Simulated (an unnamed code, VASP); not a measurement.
## ScAl2: VASP beside the unnamed code

```
Sc Al
1.0
     3.05943    0.00000    0.00000
    -1.52971    2.64954    0.00000
     0.00000    0.00000    7.13328
Sc Al
1 2
Direct
  0.00000 0.00000 0.00000
  0.33333 0.66667 0.65699
  0.66667 0.33333 0.34301
```

Alike in both runs: functional PBE; k mesh 18 × 18 × 6; occupations gaussian, width 0.1 eV; no spin polarisation.

The unnamed code relaxed the structure, and its values are those at the end. VASP's run is a single point on that final structure, the one shown.

|  | VASP | unnamed code |
| --- | --- | --- |
| version | VASP 6.6.1 | unnamed code |
| potentials or method | VASP PAW PBE potentials, release 64 (Sc_sv, Al) | scalar-relativistic, plane waves, PAW |
| plane-wave cutoff (eV) | 520 | 420 |
| valence electrons in the cell | 17 | 17 |

VASP gave:

```
gap on the k mesh at the Fermi level (eV) : none
pressure (GPa)                            : 0.0
rms of the force components (eV/Å)        : 0.004
```

Estimate the unnamed code's values.

gap on the k mesh at the Fermi level (eV): none; pressure (GPa): 0.0; rms of the force components (eV/Å): 0.000.

A gap of «none» marks a metal or a gap that the smearing closes. With one functional, cell and mesh, what is left measures potentials, basis and numerics.

Run times:

|  | VASP | unnamed code |
| --- | --- | --- |
| wall time | not given | 56 s |
| run on | 1 core | 1 thread |
| processor | Intel Xeon 6975P-C (Granite Rapids) | Arm Neoverse V1 |
| launch command | `mpirun -np 1 vasp_std > vasp.out` | `dft run input.yaml --threads 1 --pin off --max-ram 2048MiB --backend cpu --events-out ev --progress --plain --runs-dir out` |

Each time is that of a single run on a host shared with other jobs, which can slow it. The unnamed code's time covers its whole relaxation, of 6 steps. The unnamed code was a development build. These times show the scale of the cost.
